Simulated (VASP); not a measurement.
Here is a VASP 6.6.1 calculation.

INCAR

```
  PREC = Accurate
  ENCUT = 520
  EDIFF = 1E-6
  ISMEAR = 0
  SIGMA = 0.05
  LREAL = Auto
  LASPH = True
  NELM = 80
  ALGO = Normal
  ISIF = 2
  LWAVE = False
  LCHARG = True
  LDIPOL = True
  IDIPOL = 3
  DIPOL = 0.5 0.5 0.348
  GGA = PE
  LELF = True
  LVHAR = True
  LVACPOTAV = True
  NBANDS = 84
```

The input KPOINTS:

```
regular mesh
0
Gamma
  5 5 1
```

File POSCAR:

```
H2C7
1.0
    5.0508284795      0.0000000000      0.0000000000
    0.0000000000      5.0508284795      0.0000000000
    0.0000000000      0.0000000000     18.8596184069
C H
28 8
Direct
    0.5000000000      0.5000000000      0.2466861049
    0.5000000000      0.0000000000      0.2466861049
    0.0000000000      0.5000000000      0.2466861049
    0.0000000000      0.0000000000      0.2466861049
    0.7500000000      0.5000000000      0.2940289910
    0.7500000000      0.0000000000      0.2940289910
    0.2500000000      0.5000000000      0.2940289910
    0.2500000000      0.0000000000      0.2940289910
    0.7500000000      0.7500000000      0.3413718772
    0.7500000000      0.2500000000      0.3413718772
    0.2500000000      0.7500000000      0.3413718772
    0.2500000000      0.2500000000      0.3413718772
    0.0000155412      0.7500000000      0.3926998744
    0.0000279912      0.2500000000      0.3926997375
    0.4999897032      0.7500000000      0.3852974072
    0.4999924663      0.2500000000      0.3852982755
    0.0000214196     -0.0000067303      0.4431029175
    0.0000214196      0.5000067303      0.4431029175
    0.4999958529     -0.0000014655      0.4297102361
    0.4999958529      0.5000014655      0.4297102361
    0.2682693805     -0.0000021560      0.4859098158
    0.2682693805      0.5000021560      0.4859098158
    0.7317705420      0.0000017198      0.4858985520
    0.7317705420      0.4999982802      0.4858985520
    0.3633625373      0.2500000000      0.5219339643
    0.3633788418      0.7500000000      0.5219339643
    0.6366671064      0.2500000000      0.5219134759
    0.6366876204      0.7500000000      0.5219165364
    0.5000000000      0.6422973790      0.2067119476
    0.5000000000      0.3577026210      0.2067119476
    0.5000000000      0.1422973790      0.2067119476
    0.5000000000     -0.1422973790      0.2067119476
    0.0000000000      0.3577812996      0.2066501452
    0.0000000000      0.6422187004      0.2066501452
    0.0000000000     -0.1422187004      0.2066501452
    0.0000000000      0.1422187004      0.2066501452
```

Potentials or basis: VASP PAW PBE potentials, release 64 (C, H).

The run is started by

```bash
$ cat potpaw_PBE.64/C/POTCAR potpaw_PBE.64/H/POTCAR > POTCAR
$ mpirun -np 1 vasp_std > vasp.out
```

Q: Estimate the largest force.

A: 1.843 eV/Å.

Q: Estimate the band gap on the k mesh.

A: 1.31 eV.

Forces on the atoms (eV/Å):
```
C    0.000  0.000  1.843
C    0.000  0.000  1.843
C    0.000  0.000  1.669
C    0.000  0.000  1.669
C    0.622  0.000 -1.630
C    0.622  0.000 -1.630
C   -0.621  0.000 -1.630
C   -0.621  0.000 -1.630
C    0.684  0.000 -0.133
C    0.684  0.000 -0.132
C   -0.684  0.000 -0.134
C   -0.683  0.000 -0.134
C   -0.001  0.000  0.003
C   -0.003  0.000  0.003
C    0.002  0.000 -0.003
C    0.002  0.000 -0.004
C    0.000  0.001  0.013
C    0.000 -0.001  0.013
C    0.000  0.000 -0.010
C    0.000  0.000 -0.010
C   -0.034  0.000 -0.006
C   -0.034  0.000 -0.006
C    0.034  0.000 -0.004
C    0.034  0.000 -0.004
C   -0.058  0.000  0.030
C   -0.058  0.000  0.030
C    0.058  0.000  0.035
C    0.055  0.000  0.035
H    0.000  0.025 -0.011
H    0.000 -0.025 -0.011
H    0.000  0.025 -0.011
H    0.000 -0.025 -0.011
H    0.000 -0.026 -0.011
H    0.000  0.026 -0.011
H    0.000 -0.026 -0.011
H    0.000  0.026 -0.011
```

Cost: the PBE single point behind this (36 atoms in its input) took 11 min (wall time) on one MPI rank of Intel Xeon Platinum 8488C (Sapphire Rapids). The host was shared, so the time is rough.
